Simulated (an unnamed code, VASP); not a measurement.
Two plane-wave programs on K

INCAR

```
SYSTEM = K
PREC = Accurate
ENCUT = 520
EDIFF = 1E-6
ISMEAR = -1
SIGMA = 0.1
LREAL = .FALSE.
LASPH = .TRUE.
NELM = 100
ALGO = Normal
ISIF = 2
LWAVE = .FALSE.
LCHARG = .FALSE.
GGA = PE
NBANDS = 16
```

The input KPOINTS:

```
Automatic mesh
0
G
  8 8 8
  0 0 0
```

The input POSCAR:

```
K
1.0
    0.0000000000      4.2258404361      4.2258404361
    4.2258404361      0.0000000000      4.2258404361
    4.2258404361      4.2258404361      0.0000000000
K
2
Direct
   -0.1250000000     -0.1250000000     -0.1250000000
    0.1250000000      0.1250000000      0.1250000000
```

Input for the unnamed code:

```yaml
crystal:
  lattice:
    - [0.0, 4.2258404361, 4.2258404361]
    - [4.2258404361, 0.0, 4.2258404361]
    - [4.2258404361, 4.2258404361, 0.0]
  atoms:
    - { symbol: K, position: [-0.125, -0.125, -0.125] }
    - { symbol: K, position: [0.125, 0.125, 0.125] }
kpoints:
  mp_grid: { grid: [8, 8, 8] }
scf:
  occupations: { method: fermi_dirac, width: 0.1 }
hamiltonian:
  xc: pbe
  pseudopotentials: { kind: paw }
output:
  forces: true
  stress: true
  eigenvalues: true
  populations: true
```

Change from the starting cell: volume scaled by 0.68, PAW files.

Alike in both runs: task single point; functional PBE; k mesh 8 × 8 × 8; occupations fermi-dirac, width 0.1 eV; no spin polarisation.

|  | VASP | unnamed code |
| --- | --- | --- |
| version | VASP 6.6.1 | unnamed code |
| potentials or method | VASP PAW PBE potentials, release 64 (K_sv) | PAW with the unnamed code's default frozen-core files, scalar-relativistic |
| plane-wave cutoff (eV) | 520 | 420 |
| valence electrons in the cell | 18 | 18 |

```tsv
	VASP	unnamed code	unnamed code less VASP
pressure (GPa)	0.9	0.9	+0.01
```

Cost of the runs:

|  | unnamed code | VASP |
| --- | --- | --- |
| wall time | 4.3 s | not given |
| run on | 1 thread | 1 core |
| processor | Arm Neoverse V1 | AMD EPYC 9R45 (Zen 5) |
| launch command | `dft run input.yaml --threads 1 --pin off --max-ram 2048MiB --backend cpu --events-out ev --progress --plain --runs-dir out` | `mpirun -np 1 vasp_std > vasp.out` |

Each run was timed once on a host shared with other jobs, which can slow it. A time includes anything else that the run computed. The unnamed code was a development build.
